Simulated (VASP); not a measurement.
# Co (Fd-3m) in VASP: a series of runs

Co is run at these levels: revPBE; tasks: single point, relaxation of cell and atoms.

Program: VASP 6.6.1. These are calculated values, not measurements. Logs are shortened: lines on timing, memory, paths and dates and some standing lists are left out, and cuts for length are marked.

## Step 1: The cell of the first run

The structure is cubic, space group Fd-3m (No. 227). Conventional cell: a = 4.959 Å, b = 4.959 Å, c = 4.959 Å, α = 90.00°, β = 90.00°, γ = 90.00°. Within 2.8 Å of Co (site symmetry -43m) lie 4 Co at 2.15 Å.

## Step 2: Single point, revPBE

INCAR reads:

```
SYSTEM = Co
PREC = Accurate
ENCUT = 520
EDIFF = 1E-7
ISMEAR = -1
SIGMA = 0.1
LREAL = .FALSE.
LASPH = .TRUE.
NELM = 100
ALGO = Normal
ISIF = 2
LWAVE = .FALSE.
LCHARG = .FALSE.
GGA = RE
NBANDS = 16
```

KPOINTS reads:

```
regular mesh
0
G
  11 11 11
  0 0 0
```

POSCAR reads:

```
Co
1.0
    0.0000000000      2.4797380452      2.4797380452
    2.4797380452      0.0000000000      2.4797380452
    2.4797380452      2.4797380452      0.0000000000
Co
2
Direct
    0.1250000000      0.1250000000      0.1250000000
    0.8750000000      0.8750000000      0.8750000000
```

Potentials or basis: VASP PAW PBE potentials, release 64 (Co).

The run is started by

```console
$ cat potpaw_PBE.64/Co/POTCAR > POTCAR
$ mpirun -np 1 vasp_std > vasp.out
```

OUTCAR:

```text
SYSTEM = Co
   PREC = Accurate
   ENCUT = 520
   EDIFF = 1E-7
   ISMEAR = -1
   LREAL = .FALSE.
   LASPH = .TRUE.
   NELM = 100
   ISIF = 2
   GGA = RE

 ion  position               nearest neighbor table
   1  0.125  0.125  0.125-   2 2.15   2 2.15   2 2.15   2 2.15
   2  0.875  0.875  0.875-   1 2.15   1 2.15   1 2.15   1 2.15

  LATTYP: Found a face centered cubic cell.
 ALAT       =     4.9594760904

  Lattice vectors:

 A1 = (   0.0000000000,   2.4797380452,   2.4797380452)
 A2 = (   2.4797380452,   0.0000000000,   2.4797380452)
 A3 = (   2.4797380452,   2.4797380452,   0.0000000000)

Analysis of symmetry for initial positions (statically):
=====================================================================
 Subroutine PRICEL returns:
 Original cell was already a primitive cell.

 Routine SETGRP: Setting up the symmetry group for a
 face centered cubic supercell.

 Subroutine GETGRP returns: Found 48 space group operations
 (whereof 12 operations were pure point group operations)
 out of a pool of 48 trial point group operations.

The static configuration has the point symmetry D_3d.
 The point group associated with its full space group is O_h .

Analysis of symmetry for dynamics (positions and initial velocities):
=====================================================================
 Subroutine PRICEL returns:
 Original cell was already a primitive cell.

 Routine SETGRP: Setting up the symmetry group for a
 face centered cubic supercell.

 Subroutine GETGRP returns: Found 48 space group operations
 (whereof 12 operations were pure point group operations)
 out of a pool of 48 trial point group operations.

The dynamic configuration has the point symmetry D_3d.
 The point group associated with its full space group is O_h .

 Subroutine INISYM returns: Found 48 space group operations
 (whereof 12 operations are pure point group operations),
 and found     1 'primitive' translations

----------------------------------------------------------------------------------------

                                     Primitive cell

  volume of cell :      30.4963

  direct lattice vectors                    reciprocal lattice vectors
     0.000000000  2.479738045  2.479738045    -0.201634201  0.201634201  0.201634201
     2.479738045  0.000000000  2.479738045     0.201634201 -0.201634201  0.201634201
     2.479738045  2.479738045  0.000000000     0.201634201  0.201634201 -0.201634201

  length of vectors
     3.506879175  3.506879175  3.506879175     0.349240681  0.349240681  0.349240681

  position of ions in fractional coordinates (direct lattice)
     0.125000000  0.125000000  0.125000000
     0.875000000  0.875000000  0.875000000

  ion indices of the primitive-cell ions
   primitive index   ion index
                 1           1
                 2           2

----------------------------------------------------------------------------------------

 KPOINTS: regular mesh

Automatic generation of k-mesh.
 Grid dimensions read from file:
 generate k-points for:   11   11   11

 Generating k-lattice:

  Cartesian coordinates                     Fractional coordinates (reciprocal lattice)
    -0.018330382  0.018330382  0.018330382     0.090909091  0.000000000  0.000000000
     0.018330382 -0.018330382  0.018330382     0.000000000  0.090909091  0.000000000
     0.018330382  0.018330382 -0.018330382     0.000000000  0.000000000  0.090909091

  Length of vectors
     0.031749153  0.031749153  0.031749153

  Shift w.r.t. Gamma in fractional coordinates (k-lattice)
     0.000000000  0.000000000  0.000000000

 Subroutine IBZKPT returns following result:
 ===========================================

 Found     56 irreducible k-points:

 Following reciprocal coordinates:
            Coordinates               Weight
  0.000000  0.000000  0.000000      1.000000
  0.090909  0.000000  0.000000      8.000000
  0.181818  0.000000  0.000000      8.000000
  0.272727  0.000000  0.000000      8.000000
  0.363636  0.000000  0.000000      8.000000
  0.454545  0.000000  0.000000      8.000000
[... 16 lines left out ...]
 -0.272727  0.181818  0.000000     24.000000
 -0.181818  0.181818  0.000000     12.000000
 [... further k-points ...]
   k-points           NKPTS =     56   k-points in BZ     NKDIM =     56   number of bands    NBANDS=     16
   number of dos      NEDOS =    301   number of ions     NIONS =      2
   total plane-waves  NPLWV =  21952
   dimension x,y,z NGX =    28 NGY =   28 NGZ =   28
   dimension x,y,z NGXF=    56 NGYF=   56 NGZF=   56
   ions per type =               2
   NGX,Y,Z   is equivalent  to a cutoff of  13.27, 13.27, 13.27 a.u.
   NGXF,Y,Z  is equivalent  to a cutoff of  26.55, 26.55, 26.55 a.u.
 SYSTEM =  Co
   PREC   = accura    normal or accurate (medium, high low for compatibility)
   ISTART =      0    job   : 0-new  1-cont  2-samecut
   ICHARG =      2    charge: 1-file 2-atom 10-const
   ISPIN  =      1    spin polarized calculation?
   LNONCOLLINEAR =      F non collinear calculations
   LSORBIT =      F    spin-orbit coupling
   LASPH  =      T    aspherical Exc in radial PAW
   ENCUT  =  520.0 eV  38.22 Ry    6.18 a.u.   6.52  6.52  6.52*2*pi/ulx,y,z
   NELM   =    100;   NELMIN=  2; NELMDL= -5     # of ELM steps
   EDIFF  = 0.1E-06   stopping-criterion for ELM
   LREAL  =      F    real-space projection
   EDIFFG = 0.1E-05   stopping-criterion for IOM
   NSW    =      0    number of steps for IOM
   IBRION =     -1    ionic relax: 0-MD 1-quasi-New 2-CG
   NFREE  =      0    steps in history (QN), initial steepest desc. (CG)
   ISIF   =      2    stress and relaxation
   ISYM   =      2    0-nonsym 1-usesym 2-fastsym
   POTIM  = 0.5000    time-step for ionic-motion
   TEBEG  =    0.0;   TEEND  =   0.0 temperature during run
   PSTRESS=    0.0 pullay stress
   NELECT =      18.0000    total number of electrons
   NUPDOWN=      -1.0000    fix difference up-down
   EMIN   =  10.00;   EMAX   =-10.00  energy-range for DOS
   EFERMI =   0.00;   METHOD = LEGACY
   ISMEAR =    -1;   SIGMA  =   0.10  broadening in eV -4-tet -1-fermi 0-gaus
   EFERMI_NEDOS =   21; number of points for ismear=-14 and -15
   IALGO  =     38    algorithm
   IMIX   =      4    mixing-type and parameters
     AMIX     =   0.40;   BMIX     =  1.00
     AMIX_MAG =   1.60;   BMIX_MAG =  1.00
  volume/ion in A,a.u.               =      15.25       102.90
  Fermi-wavevector in a.u.,A,eV,Ry     =   1.373251  2.595068 25.658108  1.885818
  Thomas-Fermi vector in A             =   2.498785
   LORBIT       =      0    0 simple, 1 ext, 2 COOP (PROOUT), +10 PAW based schemes
   GGA     = RE    functional components
   LHFCALC =     F    Hartree Fock is set to
   AEXX    =    0.0000 exact exchange contribution
   IVDW    =     0    specifies the selected vdW correction
   LEPSILON=     F    determine dielectric tensor
   LRPA    =     F    only Hartree local field effects (RPA)
 non-spin polarized calculation
  energy-cutoff  :      520.00
  volume of cell :       30.50
 maximum number of plane-waves:       869
 NGX is ok and might be reduce to    28
   NGX = 13   NGY = 13   NGZ = 13

 number of electron      18.0000003 magnetization

 Free energy of the ion-electron system (eV)
  ---------------------------------------------------
  ext. energy  EPLUGINS =         0.00000000
  ---------------------------------------------------
  free energy    TOTEN  =       -10.65618975 eV

  energy without entropy =      -10.50782562  energy(sigma->0) =      -10.58200768

 E-fermi :   6.1460     XC(G=0): -11.1337

 val. band max:        6.1202936563   @ k =  -0.4545   0.2727   0.0909
 cond. band min:       6.1565893239   @ k =   0.4545   0.1818   0.0000
 fundamental gap:      0.0362956675
 Fermi energy:         6.1459929526

 k-point     1 :       0.0000    0.0000    0.0000
  band No.  band energies     occupation
      1      -0.5892      2.00000
      2       3.2463      2.00000
      3       3.2463      2.00000
      4       3.3866      2.00000
      5       3.3866      2.00000
      6       3.3866      2.00000
[... 8 lines left out ...]
     15      19.5236      0.00000
     16      19.5236      0.00000

 k-point     2 :       0.0909    0.0000    0.0000
  band No.  band energies     occupation
      1      -0.4291      2.00000
      2       3.1524      2.00000
      3       3.1524      2.00000
      4       3.3950      2.00000
      5       3.5170      2.00000
      6       3.5170      2.00000
[... 8 lines left out ...]
     15      20.2779      0.00000
     16      20.6354      0.00000

 k-point     3 :       0.1818    0.0000    0.0000
  band No.  band energies     occupation
      1       0.0391      2.00000
      2       3.0770      2.00000
      3       3.0770      2.00000
      4       3.4286      2.00000
      5       3.6715      2.00000
      6       3.6715      2.00000
[... 8 lines left out ...]
     15      19.7598      0.00000
     16      21.4530      0.00000

 k-point     4 :       0.2727    0.0000    0.0000
  band No.  band energies     occupation
      1       0.7710      2.00000
      2       3.0779      2.00000
      3       3.0779      2.00000
      4       3.4992      2.00000
      5       3.7219      2.00000
      6       3.7219      2.00000
[... 8 lines left out ...]
     15      19.2128      0.00000
     16      20.6929      0.00000

 k-point     5 :       0.3636    0.0000    0.0000
  band No.  band energies     occupation
      1       1.6541      2.00000
      2       3.1563      2.00000
      3       3.1563      2.00000
      4       3.5411      2.00000
      5       3.6380      2.00000
      6       3.6380      2.00000
[... 8 lines left out ...]
     15      18.8134      0.00000
     16      20.0198      0.00000

 k-point     6 :       0.4545    0.0000    0.0000
  band No.  band energies     occupation
      1       2.4213      2.00000
      2       3.2980      2.00000
      3       3.2980      2.00000
      4       3.3641      2.00000
      5       3.4743      2.00000
      6       3.4743      2.00000
[... 8 lines left out ...]
     15      18.6082      0.00000
     16      19.6708      0.00000

 k-point     7 :       0.0909    0.0909    0.0000
  band No.  band energies     occupation
      1      -0.3755      2.00000
      2       3.0253      2.00000
      3       3.3132      2.00000
      4       3.4018      2.00000
      5       3.4018      2.00000
      6       3.6219      2.00000
[... 8 lines left out ...]
     15      18.7912      0.00000
     16      20.7667      0.00000

 k-point     8 :       0.1818    0.0909    0.0000
  band No.  band energies     occupation
      1      -0.0091      2.00000
      2       2.9191      2.00000
      3       3.2720      2.00000
      4       3.4219      2.00000
      5       3.5382      2.00000
      6       3.7775      2.00000
[... 8 lines left out ...]
     15      19.1957      0.00000
     16      19.6692      0.00000

 k-point     9 :       0.2727    0.0909    0.0000
  band No.  band energies     occupation
      1       0.6372      2.00000
      2       2.8832      2.00000
      3       3.2618      2.00000
      4       3.4637      2.00000
      5       3.6225      2.00000
      6       3.8834      2.00000
[... 8 lines left out ...]
     15      18.3506      0.00000
     16      20.8984      0.00000
[... 172 lines left out ...]
 k-point    19 :       0.3636    0.1818    0.0000
  band No.  band energies     occupation
      1       1.5570      2.00000
      2       2.7073      2.00000
      3       3.4342      2.00000
      4       3.4523      2.00000
      5       3.6904      2.00000
      6       4.0073      2.00000
[... 8 lines left out ...]
     15      17.2138      0.00000
     16      20.0998      0.00000

 k-point    20 :       0.4545    0.1818    0.0000
  band No.  band energies     occupation
      1       2.3345      2.00000
      2       2.7496      2.00000
      3       3.3883      2.00000
      4       3.4096      2.00000
      5       3.7325      2.00000
      6       3.9494      2.00000
[... 8 lines left out ...]
     15      17.1562      0.00000
     16      21.9187      0.00000

 k-point    21 :      -0.4545    0.1818    0.0000
  band No.  band energies     occupation
      1       2.7310      2.00000
      2       2.8713      2.00000
      3       3.2445      2.00000
      4       3.3351      2.00000
      5       3.8550      2.00000
      6       3.8551      2.00000
[... 8 lines left out ...]
     15      17.2909      0.00000
     16      21.9693      0.00000

 k-point    22 :      -0.3636    0.1818    0.0000
  band No.  band energies     occupation
      1       2.4383      2.00000
      2       3.0806      2.00000
      3       3.1359      2.00000
      4       3.3281      2.00000
      5       3.7201      2.00000
      6       4.0045      2.00000
[... 8 lines left out ...]
     15      17.6240      0.00000
     16      21.5451      0.00000

 k-point    23 :      -0.2727    0.1818    0.0000
  band No.  band energies     occupation
      1       1.7772      2.00000
      2       2.9565      2.00000
      3       3.2573      2.00000
      4       3.3472      2.00000
      5       3.6379      2.00000
      6       4.0899      2.00000
[... 8 lines left out ...]
     15      18.1658      0.00000
     16      21.3588      0.00000

 k-point    24 :      -0.1818    0.1818    0.0000
  band No.  band energies     occupation
      1       1.0091      2.00000
      2       2.9064      2.00000
      3       3.2612      2.00000
      4       3.3751      2.00000
      5       3.6396      2.00000
      6       4.0194      2.00000
[... 8 lines left out ...]
     15      18.9013      0.00000
     16      21.1688      0.00000

 [... further k-points ...]
[... 5 lines left out ...]
  --------------------------------------------------------------------------------------
  -------------------------------------------------------------------------------------
  Total       -0.1509784     -0.1509784     -0.1509784      0.0000000      0.0000000      0.0000000
  in kB       -7.9319131     -7.9319131     -7.9319131      0.0000000      0.0000000      0.0000000
  external PRESSURE =      -7.9319131 kB  Pullay stress =       0.0000000 kB

 VOLUME and BASIS-vectors are now :
 -----------------------------------------------------------------------------
  energy-cutoff  :      520.00
  volume of cell :       30.50
      direct lattice vectors                 reciprocal lattice vectors
     0.000000000  2.479738045  2.479738045    -0.201634201  0.201634201  0.201634201
     2.479738045  0.000000000  2.479738045     0.201634201 -0.201634201  0.201634201
     2.479738045  2.479738045  0.000000000     0.201634201  0.201634201 -0.201634201

 POSITION                                       TOTAL-FORCE (eV/Angst)
 -----------------------------------------------------------------------------------
      0.61993      0.61993      0.61993        -0.000000      0.000000      0.000000
      4.33954      4.33954      4.33954         0.000000     -0.000000     -0.000000
 -----------------------------------------------------------------------------------
    total drift:                                0.000000      0.000000     -0.000000

  FREE ENERGIE OF THE ION-ELECTRON SYSTEM (eV)
  ---------------------------------------------------
  free  energy   TOTEN  =       -10.6561897472 eV

  energy  without entropy=      -10.5078256199  energy(sigma->0) =      -10.58200768
```

It took 19 s on 1 thread of AMD EPYC 9R45 (Zen 5), shared host; peak memory 0.13 GiB.

Results:

```yaml
Free_energy: -10.6562 eV
Pressure: -0.8 GPa
Band_gap_on_the_k_mesh: zero (band 9 reaches 6.56 eV, above the bottom of band 10 at 5.90 eV)
```

Caveat: the PAW data sets were made with another functional, which shifts forces and pressure a little; the run has no spin polarisation. Spin polarisation is off, so any magnetic state and its effect on volume and gap are missing.

## Step 3: Single point, revPBE (volume scaled by 0.96)

INCAR reads:

```
PREC = Accurate
ENCUT = 520
EDIFF = 1E-6
ISMEAR = -1
SIGMA = 0.1
LREAL = False
LASPH = True
NELM = 60
ALGO = Normal
ISIF = 2
LWAVE = False
LCHARG = False
GGA = RE
NBANDS = 16
```

KPOINTS reads:

```
regular mesh
0
Gamma
  12 12 12
```

POSCAR reads:

```
Co
1.0
    0.0000000000      2.4462239633      2.4462239633
    2.4462239633      0.0000000000      2.4462239633
    2.4462239633      2.4462239633      0.0000000000
Co
2
Direct
    0.1250000000      0.1250000000      0.1250000000
    0.8750000000      0.8750000000      0.8750000000
```

Potentials or basis: VASP PAW PBE potentials, release 64 (Co).

The run is started by

```console
$ cat potpaw_PBE.64/Co/POTCAR > POTCAR
$ mpirun -np 1 vasp_std > vasp.out
```

Run time: 24 s. Hardware: 1 thread of AMD EPYC 9R45 (Zen 5), shared host; peak memory 0.14 GiB.

The run converged. Its results:

* Free energy: -10.6438 eV
* Pressure: 4.3 GPa
* Band gap on the k mesh: zero (band 9 reaches 7.09 eV, above the bottom of band 10 at 6.34 eV)

Levels at points of the mesh, in eV from the Fermi level:
```csv
k point,band 5,band 6,band 7,band 8,band 9,band 10,band 11,band 12,band 13,band 14
"(0.00, 0.00, 0.00)",-2.90,-2.90,-1.05,-1.05,-1.05,0.30,0.30,13.46,13.46,13.46
"(0.50, 0.00, 0.00)",-2.91,-2.91,-1.51,-0.59,-0.59,0.09,0.09,1.52,9.89,9.89
"(0.50, 0.50, 0.00)",-2.01,-2.01,-1.35,-1.35,0.27,0.27,1.90,1.90,4.97,4.97
```

Caveat: the PAW data sets were made with another functional, which shifts forces and pressure a little; the run has no spin polarisation.

(Part 1 of 2 ends here.)
